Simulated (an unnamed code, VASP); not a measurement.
**Two plane-wave programs on CdS5**

```
CELL_PARAMETERS angstrom
2.98123 -3.31947 0.02431
2.98123 3.31947 0.02431
-2.68226 0.00000 8.83804
ATOMIC_POSITIONS crystal
Cd 0.03220 0.96780 0.00000
S 0.70526 0.18880 0.67134
S 0.93774 0.06226 0.50000
S 0.81120 0.29474 0.32866
S 0.59531 0.93572 0.14384
S 0.06428 0.40469 0.85616
```

Alike in both runs: functional PBE; k mesh 6 × 6 × 4; occupations gaussian, width 0.02 eV; no spin polarisation.

The unnamed code relaxed the structure, and its values are those at the end. VASP's run is a single point on that final structure, the one shown.

|  | VASP | unnamed code |
| --- | --- | --- |
| version | VASP 6.6.1 | unnamed code |
| potentials or method | VASP PAW PBE potentials, release 64 (Cd_sv_GW, S) | scalar-relativistic, plane waves, PAW |
| plane-wave cutoff (eV) | 630 | 420 |
| valence electrons in the cell | 50 | 50 |

VASP gave:

| Property | Result |
| --- | --- |
| gap on the k mesh at the Fermi level (eV) | 1.40 |
| least direct gap on the mesh (eV) | 1.62 |
| pressure (GPa) | -0.3 |
| rms of the force components (eV/Å) | 0.057 |

Q: What did the unnamed code give for the same quantities?

A: gap on the k mesh at the Fermi level (eV): 1.39; least direct gap on the mesh (eV): 1.61; pressure (GPa): 0.0; rms of the force components (eV/Å): 0.001.

With one functional, cell and mesh, what is left measures potentials, basis and numerics.

How long it took:

|  | unnamed code | VASP |
| --- | --- | --- |
| wall time | 82 s | not given |
| run on | 1 thread | 1 core |
| processor | Intel Xeon 6975P-C (Granite Rapids) | Intel Xeon Platinum 8488C (Sapphire Rapids) |
| launch command | `dft run input.yaml --threads 1 --pin off --max-ram 2560MiB --backend cpu --events-out ev --progress --plain --runs-dir out` | `mpirun -np 1 vasp_std > vasp.out` |

Each run was timed once on a host shared with other jobs, which can slow it. The unnamed code's time covers its whole relaxation, of 8 steps. The unnamed code was a development build.
